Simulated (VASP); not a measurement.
# Be2Ge (P3_121) in VASP: a series of runs

Be2Ge is run at these levels: PBE; tasks: single point.

All numbers are computed with VASP 6.6.1; they aren't measurements. Logs are shortened: lines on timing, memory, paths and dates and some standing lists are left out, and cuts for length are marked.

## Step 1: The cell of the first run

The structure is trigonal, space group P3_121 (No. 152). The conventional cell has a = 5.055 Å, b = 5.055 Å, c = 5.561 Å, α = 90.00°, β = 90.00°, γ = 120.00°. Be (site symmetry 1) has 2 Ge at 1.65 to 1.66 Å within 2.2 Å. Within 2.2 Å of Ge (site symmetry 2) lie 4 Be at 1.65 to 1.66 Å.

## Step 2: Single point, PBE

File INCAR:

```
SYSTEM = Be2Ge
PREC = Accurate
ENCUT = 520
EDIFF = 1E-6
ISMEAR = 0
SIGMA = 0.1
LREAL = .False.
LASPH = .True.
NELM = 60
ALGO = Fast
ISIF = 2
LWAVE = .False.
LCHARG = .False.
GGA = PE
NBANDS = 37
```

File KPOINTS:

```
regular mesh
0
Gamma
  6 6 4
  0 0 0
```

File POSCAR:

```
Be2Ge
1.0
    5.0548836055      0.0000000000      0.0000000000
   -2.5274418028      4.3776576155      0.0000000000
    0.0000000000      0.0000000000      5.5610935582
Be Ge
6 3
Direct
    0.4150000000      0.2720000000      0.2130000000
    0.7280000000      0.1430000000      0.5463333333
    0.8570000000      0.5850000000      0.8796666667
    0.2720000000      0.4150000000      0.7870000000
    0.1430000000      0.7280000000      0.4536666667
    0.5850000000      0.8570000000      0.1203333333
    0.4650000000      0.0000000000      0.3333333333
    0.0000000000      0.4650000000      0.6666666667
    0.5350000000      0.5350000000      0.0000000000
```

Potentials or basis: VASP PAW PBE potentials, release 64 (Be, Ge_d).

Run with:

```console
$ cat potpaw_PBE.64/Be/POTCAR potpaw_PBE.64/Ge_d/POTCAR > POTCAR
$ mpirun -np 1 vasp_std > vasp.out
```

OUTCAR:

```text
SYSTEM = Be2Ge
   PREC = Accurate
   ENCUT = 520
   EDIFF = 1E-6
   ISMEAR = 0
   LREAL = .False.
   LASPH = .True.
   NELM = 60
   ISIF = 2
   GGA = PE

 ion  position               nearest neighbor table
   1  0.415  0.272  0.213-   9 1.65   7 1.66
   2  0.728  0.143  0.546-   7 1.65   8 1.66
   3  0.857  0.585  0.880-   8 1.65   9 1.66
   4  0.272  0.415  0.787-   9 1.65   8 1.66
   5  0.143  0.728  0.454-   8 1.65   7 1.66
   6  0.585  0.857  0.120-   7 1.65   9 1.66
   7  0.465  0.000  0.333-   2 1.65   6 1.65   1 1.66   5 1.66
   8  0.000  0.465  0.667-   5 1.65   3 1.65   4 1.66   2 1.66
   9  0.535  0.535  0.000-   1 1.65   4 1.65   6 1.66   3 1.66

  LATTYP: Found a hexagonal cell.
 ALAT       =     5.0548836055
 C/A-ratio  =     1.1001427515

  Lattice vectors:

 A1 = (   5.0548836055,   0.0000000000,   0.0000000000)
 A2 = (  -2.5274418028,   4.3776576155,   0.0000000000)
 A3 = (   0.0000000000,   0.0000000000,   5.5610935582)

Analysis of symmetry for initial positions (statically):
=====================================================================
 Subroutine PRICEL returns:
 Original cell was already a primitive cell.

 Routine SETGRP: Setting up the symmetry group for a
 hexagonal supercell.

 Subroutine GETGRP returns: Found  6 space group operations
 (whereof  2 operations were pure point group operations)
 out of a pool of 24 trial point group operations.

The static configuration has the point symmetry C_2 .
 The point group associated with its full space group is D_3 .

Analysis of symmetry for dynamics (positions and initial velocities):
=====================================================================
 Subroutine PRICEL returns:
 Original cell was already a primitive cell.

 Routine SETGRP: Setting up the symmetry group for a
 hexagonal supercell.

 Subroutine GETGRP returns: Found  6 space group operations
 (whereof  2 operations were pure point group operations)
 out of a pool of 24 trial point group operations.

The dynamic configuration has the point symmetry C_2 .
 The point group associated with its full space group is D_3 .

 Subroutine INISYM returns: Found  6 space group operations
 (whereof  2 operations are pure point group operations),
 and found     1 'primitive' translations

----------------------------------------------------------------------------------------

                                     Primitive cell

  volume of cell :     123.0589

  direct lattice vectors                    reciprocal lattice vectors
     5.054883605  0.000000000  0.000000000     0.197828492  0.114216333  0.000000000
    -2.527441803  4.377657616  0.000000000     0.000000000  0.228432666  0.000000000
     0.000000000  0.000000000  5.561093558     0.000000000  0.000000000  0.179820747

  length of vectors
     5.054883605  5.054883605  5.561093558     0.228432666  0.228432666  0.179820747

  position of ions in fractional coordinates (direct lattice)
     0.415000000  0.272000000  0.213000000
     0.728000000  0.143000000  0.546333333
     0.857000000  0.585000000  0.879666667
     0.272000000  0.415000000  0.787000000
     0.143000000  0.728000000  0.453666667
     0.585000000  0.857000000  0.120333333
     0.465000000  0.000000000  0.333333333
     0.000000000  0.465000000  0.666666667
     0.535000000  0.535000000  0.000000000

  ion indices of the primitive-cell ions
   primitive index   ion index
                 1           1
                 2           2
                 3           3
                 4           4
                 5           5
                 6           6
                 7           7
                 8           8
                 9           9

----------------------------------------------------------------------------------------

 KPOINTS: regular mesh

Automatic generation of k-mesh.
 Grid dimensions read from file:
 generate k-points for:    6    6    4

 Generating k-lattice:

  Cartesian coordinates                     Fractional coordinates (reciprocal lattice)
     0.032971415  0.019036056  0.000000000     0.166666667  0.000000000  0.000000000
     0.000000000  0.038072111  0.000000000     0.000000000  0.166666667  0.000000000
     0.000000000  0.000000000  0.044955187     0.000000000  0.000000000  0.250000000

  Length of vectors
     0.038072111  0.038072111  0.044955187

  Shift w.r.t. Gamma in fractional coordinates (k-lattice)
     0.000000000  0.000000000  0.000000000

 Subroutine IBZKPT returns following result:
 ===========================================

 Found     24 irreducible k-points:

 Following reciprocal coordinates:
            Coordinates               Weight
  0.000000  0.000000  0.000000      1.000000
  0.166667  0.000000  0.000000      6.000000
  0.333333  0.000000  0.000000      6.000000
  0.500000  0.000000  0.000000      3.000000
  0.166667  0.166667  0.000000      6.000000
  0.333333  0.166667  0.000000     12.000000
[... 16 lines left out ...]
  0.333333  0.166667  0.500000     12.000000
  0.333333  0.333333  0.500000      2.000000
   k-points           NKPTS =     24   k-points in BZ     NKDIM =     24   number of bands    NBANDS=     37
   number of dos      NEDOS =    301   number of ions     NIONS =      9
   total plane-waves  NPLWV =  67200
   dimension x,y,z NGX =    40 NGY =   40 NGZ =   42
   dimension x,y,z NGXF=    80 NGYF=   80 NGZF=   84
   ions per type =               6   3
   NGX,Y,Z   is equivalent  to a cutoff of  13.16, 13.16, 12.56 a.u.
   NGXF,Y,Z  is equivalent  to a cutoff of  26.31, 26.31, 25.11 a.u.
 SYSTEM =  Be2Ge
   PREC   = accura    normal or accurate (medium, high low for compatibility)
   ISTART =      0    job   : 0-new  1-cont  2-samecut
   ICHARG =      2    charge: 1-file 2-atom 10-const
   ISPIN  =      1    spin polarized calculation?
   LNONCOLLINEAR =      F non collinear calculations
   LSORBIT =      F    spin-orbit coupling
   LASPH  =      T    aspherical Exc in radial PAW
   ENCUT  =  520.0 eV  38.22 Ry    6.18 a.u.   9.40  9.40 10.34*2*pi/ulx,y,z
   NELM   =     60;   NELMIN=  2; NELMDL= -5     # of ELM steps
   EDIFF  = 0.1E-05   stopping-criterion for ELM
   LREAL  =      F    real-space projection
   EDIFFG = 0.1E-04   stopping-criterion for IOM
   NSW    =      0    number of steps for IOM
   IBRION =     -1    ionic relax: 0-MD 1-quasi-New 2-CG
   NFREE  =      0    steps in history (QN), initial steepest desc. (CG)
   ISIF   =      2    stress and relaxation
   ISYM   =      2    0-nonsym 1-usesym 2-fastsym
   POTIM  = 0.5000    time-step for ionic-motion
   TEBEG  =    0.0;   TEEND  =   0.0 temperature during run
   PSTRESS=    0.0 pullay stress
   NELECT =      54.0000    total number of electrons
   NUPDOWN=      -1.0000    fix difference up-down
   EMIN   =  10.00;   EMAX   =-10.00  energy-range for DOS
   EFERMI =   0.00;   METHOD = LEGACY
   ISMEAR =     0;   SIGMA  =   0.10  broadening in eV -4-tet -1-fermi 0-gaus
   EFERMI_NEDOS =   21; number of points for ismear=-14 and -15
   IALGO  =     68    algorithm
   IMIX   =      4    mixing-type and parameters
     AMIX     =   0.40;   BMIX     =  1.00
     AMIX_MAG =   1.60;   BMIX_MAG =  1.00
  volume/ion in A,a.u.               =      13.67        92.27
  Fermi-wavevector in a.u.,A,eV,Ry     =   1.244042  2.350898 21.056926  1.547640
  Thomas-Fermi vector in A             =   2.378326
   LORBIT       =      0    0 simple, 1 ext, 2 COOP (PROOUT), +10 PAW based schemes
   GGA     = PE    functional components
   LHFCALC =     F    Hartree Fock is set to
   AEXX    =    0.0000 exact exchange contribution
   IVDW    =     0    specifies the selected vdW correction
   LEPSILON=     F    determine dielectric tensor
   LRPA    =     F    only Hartree local field effects (RPA)
 non-spin polarized calculation
 RMM-DIIS sequential band-by-band and
 Gauss-broadening in eV      SIGMA  =   0.10
  energy-cutoff  :      520.00
  volume of cell :      123.06
 maximum number of plane-waves:      3351
 NGX is ok and might be reduce to    40

 number of electron      54.0000006 magnetization

 Free energy of the ion-electron system (eV)
  ---------------------------------------------------
  ext. energy  EPLUGINS =         0.00000000
  ---------------------------------------------------
  free energy    TOTEN  =        -2.25676793 eV

  energy without entropy =       -2.25481925  energy(sigma->0) =       -2.25579359

 E-fermi :   4.4795     XC(G=0):  -9.4549

 val. band max:        4.3818379555   @ k =   0.3333   0.1667   0.0000
 cond. band min:       4.6679220410   @ k =   0.1667   0.0000   0.0000
 fundamental gap:      0.2860840854
 Fermi energy:         4.4795265600

 k-point     1 :       0.0000    0.0000    0.0000
  band No.  band energies     occupation
      1     -19.9777      2.00000
      2     -19.9777      2.00000
      3     -19.9696      2.00000
      4     -19.9335      2.00000
      5     -19.9335      2.00000
      6     -19.9288      2.00000
[... 29 lines left out ...]
     36       9.3820      0.00000
     37      11.3768      0.00000

 k-point     2 :       0.1667    0.0000    0.0000
  band No.  band energies     occupation
      1     -19.9772      2.00000
      2     -19.9747      2.00000
      3     -19.9680      2.00000
      4     -19.9371      2.00000
      5     -19.9333      2.00000
      6     -19.9272      2.00000
[... 29 lines left out ...]
     36      10.0254      0.00000
     37      10.9700      0.00000
[... 838 lines left out ...]
     36       9.8553      0.00000
     37      10.4422      0.00000

 k-point    24 :       0.3333    0.3333    0.5000
  band No.  band energies     occupation
      1     -19.9686      2.00000
      2     -19.9686      2.00000
      3     -19.9668      2.00000
      4     -19.9337      2.00000
      5     -19.9333      2.00000
      6     -19.9333      2.00000
[... 29 lines left out ...]
     36      10.0884      0.00000
     37      10.4669      0.00000

------------------------ aborting loop because EDIFF is reached ----------------------------------------

  FORCE on cell =-STRESS in cart. coord.  units (eV):
  Direction    XX          YY          ZZ          XY          YZ          ZX
  --------------------------------------------------------------------------------------
  -------------------------------------------------------------------------------------
  Total       72.3441476     72.3441476     73.7434519     -0.0000000      0.0000000     -0.0000000
  in kB      941.8914037    941.8914036    960.1097774     -0.0000000      0.0000000     -0.0000000
  external PRESSURE =     947.9641949 kB  Pullay stress =       0.0000000 kB

 VOLUME and BASIS-vectors are now :
 -----------------------------------------------------------------------------
  energy-cutoff  :      520.00
  volume of cell :      123.06
      direct lattice vectors                 reciprocal lattice vectors
     5.054883605  0.000000000  0.000000000     0.197828492  0.114216333  0.000000000
    -2.527441803  4.377657616  0.000000000     0.000000000  0.228432666  0.000000000
     0.000000000  0.000000000  5.561093558     0.000000000  0.000000000  0.179820747

 POSITION                                       TOTAL-FORCE (eV/Angst)
 -----------------------------------------------------------------------------------
      1.41031      1.19072      1.18451        -4.664432      0.160787      2.841581
      3.31853      0.62601      3.03821         2.192971     -4.119910      2.841581
      2.85348      2.56093      4.89191         2.471461      3.959123      2.841581
      0.32604      1.81673      4.37658         2.471461     -3.959123     -2.841581
     -1.11713      3.18693      2.52288        -4.664432     -0.160787     -2.841581
      0.79109      3.75165      0.66918         2.192971      4.119910     -2.841581
      2.35052      0.00000      1.85370        -1.033021      0.000000      0.000000
     -1.17526      2.03561      3.70740         0.516510     -0.894622      0.000000
      1.35218      2.34205      0.00000         0.516510      0.894622      0.000000
 -----------------------------------------------------------------------------------
    total drift:                               -0.000002     -0.000003     -0.000000

  FREE ENERGIE OF THE ION-ELECTRON SYSTEM (eV)
  ---------------------------------------------------
  free  energy   TOTEN  =        -2.2567679341 eV

  energy  without entropy=       -2.2548192497  energy(sigma->0) =       -2.25579359
```

Wall time 97 s (1 thread of AMD EPYC 9R45 (Zen 5), shared host); peak memory 0.24 GiB.

Results:

- Free energy: -2.2568 eV
- Pressure: 94.8 GPa
- Largest force: 5.464 eV/Å
- Band gap on the k mesh: zero (bands 27 and 28 overlap by 0.60 eV)

Forces in eV/Å, atoms in the order of the input:
```
Be  -4.664  0.161  2.842
Be   2.193 -4.120  2.842
Be   2.471  3.959  2.842
Be   2.471 -3.959 -2.842
Be  -4.664 -0.161 -2.842
Be   2.193  4.120 -2.842
Ge  -1.033  0.000  0.000
Ge   0.517 -0.895  0.000
Ge   0.517  0.895  0.000
```

Levels at points of the mesh, in eV from the Fermi level:
```
           k point  band 25  band 26  band 27  band 28  band 29  band 30
(0.00, 0.00, 0.00)    -2.10    -1.68    -1.68    -0.39     1.35     1.35
(0.50, 0.00, 0.00)    -2.73    -1.46    -0.18     1.16     1.95     2.85
(0.00, 0.00, 0.50)    -2.64    -2.64    -0.63     0.43     0.43     1.12
(0.50, 0.00, 0.50)    -1.52    -1.42    -0.88     1.87     2.26     3.08
```

Caveat: the cell stands under pressure; forces of over 1 eV/Å act on the atoms, so gaps and moduli don't describe the material at rest.

## Step 3: Single point, PBE

This run uses another cell than the first one, of 13.37 Å³/atom.

File INCAR:

```
  PREC = Accurate
  ENCUT = 520
  EDIFF = 1E-7
  ISMEAR = 0
  SIGMA = 0.1
  LREAL = False
  LASPH = True
  NELM = 60
  ALGO = Fast
  ISIF = 2
  LWAVE = False
  LCHARG = True
  GGA = PE
  LELF = True
  LVHAR = True
  NBANDS = 37
```

File KPOINTS:

```
Automatic mesh
0
Gamma
  6 6 4
```

File POSCAR:

```
Be2Ge
1.0
    6.0019945334      0.0000000000      0.0000000000
   -3.0009972667      5.1978797393      0.0000000000
    0.0000000000      0.0000000000      3.8571079686
Be Ge
6 3
Direct
    0.2511052841      0.3336666155      0.2391307362
    0.6663333845     -0.0825613314      0.5724640696
    1.0825613314      0.7488947159      0.9057974029
    0.3336666155      0.2511052841      0.7608692638
   -0.0825613314      0.6663333845      0.4275359304
    0.7488947159      1.0825613314      0.0942025971
    0.3436206349      0.0000000000      0.3333333333
    0.0000000000      0.3436206349      0.6666666667
    0.6563793651      0.6563793651      0.0000000000
```

Potentials or basis: VASP PAW PBE potentials, release 64 (Be, Ge_d).

Run with:

```console
$ cat potpaw_PBE.64/Be/POTCAR potpaw_PBE.64/Ge_d/POTCAR > POTCAR
$ mpirun -np 1 vasp_std > vasp.out
```

Run time: 2 min. Hardware: 1 thread of AMD EPYC 9R45 (Zen 5), shared host; peak memory 0.25 GiB.

It converged, with:

- Free energy: -32.5152 eV
- Pressure: 0.3 GPa
- Largest force: 0.023 eV/Å
- Band gap on the k mesh: zero (bands 27 and 28 overlap by 1.69 eV)

Forces in eV/Å, atoms in the order of the input:
```
Be  -0.019  0.013  0.003
Be  -0.001 -0.023  0.003
Be   0.021  0.010  0.003
Be   0.021 -0.010 -0.003
Be  -0.019 -0.013 -0.003
Be  -0.001  0.023 -0.003
Ge   0.005  0.000  0.000
Ge  -0.003  0.005  0.000
Ge  -0.003 -0.005  0.000
```

Stress tensor (GPa, compression positive):
```
0.23 0.00 0.00
0.00 0.23 0.00
0.00 0.00 0.37
```

Levels at points of the mesh, in eV from the Fermi level:
```
           k point  band 24  band 25  band 26  band 27  band 28  band 29  band 30  band 31
(0.00, 0.00, 0.00)    -2.34     0.18     0.89     1.01     1.01     2.57     2.57     3.12
(0.50, 0.00, 0.00)    -1.50    -1.27    -0.61    -0.44     0.08     1.92     2.22     2.51
(0.00, 0.00, 0.50)    -3.77    -3.63    -2.28    -2.28    -0.68    -0.68     4.10     4.10
(0.50, 0.00, 0.50)    -1.91    -1.54    -1.30    -0.56     1.21     1.27     1.75     2.21
```

Caveat: the k points lie up to 0.41 Å⁻¹ apart, too coarse for converged energies and pressures of a metal.

The gap in the log of VASP goes by the Fermi energy; the results here count the filled bands.